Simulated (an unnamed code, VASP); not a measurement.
# Ti2C5 in VASP and in the unnamed code

```
Ti C
1.0
     3.27274    0.00000    0.00000
    -1.63637    2.83428    0.00000
     0.00000    0.00000    9.81313
Ti C
2 5
Cartesian
  1.6364 0.9448 8.3965
  1.6364 0.9448 1.4166
  0.0000 0.0000 2.2961
  0.0000 0.0000 7.5170
  0.0000 0.0000 4.9066
  0.0000 0.0000 3.6247
  0.0000 0.0000 6.1884
```

Alike in both runs: functional PBE; k mesh 5 × 5 × 2; occupations gaussian, width 0.2 eV; no spin polarisation.

The unnamed code relaxed the structure, and its values are those at the end. VASP's run is a single point on that final structure, the one shown.

|  | VASP | unnamed code |
| --- | --- | --- |
| version | VASP 6.6.1 | unnamed code |
| potentials or method | VASP PAW PBE potentials, release 64 (Ti_sv, C) | scalar-relativistic, plane waves, PAW |
| plane-wave cutoff (eV) | 600 | 420 |
| valence electrons in the cell | 44 | 44 |

|  | VASP | unnamed code | unnamed code less VASP |
| --- | --- | --- | --- |
| gap on the k mesh at the Fermi level (eV) | none | none | - |
| pressure (GPa) | -0.2 | -0.1 | +0.09 |
| rms of the force components (eV/Å) | 0.010 | 0.005 | -0.0057 |

A gap of «none» marks a metal or a gap that the smearing closes.

The k mesh is coarse, so the values compare programs but aren't converged.

Time and hardware:

- unnamed code: 75 s of wall time on 1 thread of an Intel Xeon Platinum 8259CL (Skylake/Cascade Lake), started by `dft run input.yaml --threads 1 --pin off --max-ram 2560MiB --backend cpu --events-out ev --progress --plain --runs-dir out`.

Each time is that of a single run on a shared host, so it is rough. The unnamed code's time covers its whole relaxation, of 16 steps. The unnamed code was a development build. These times show the scale of the cost.
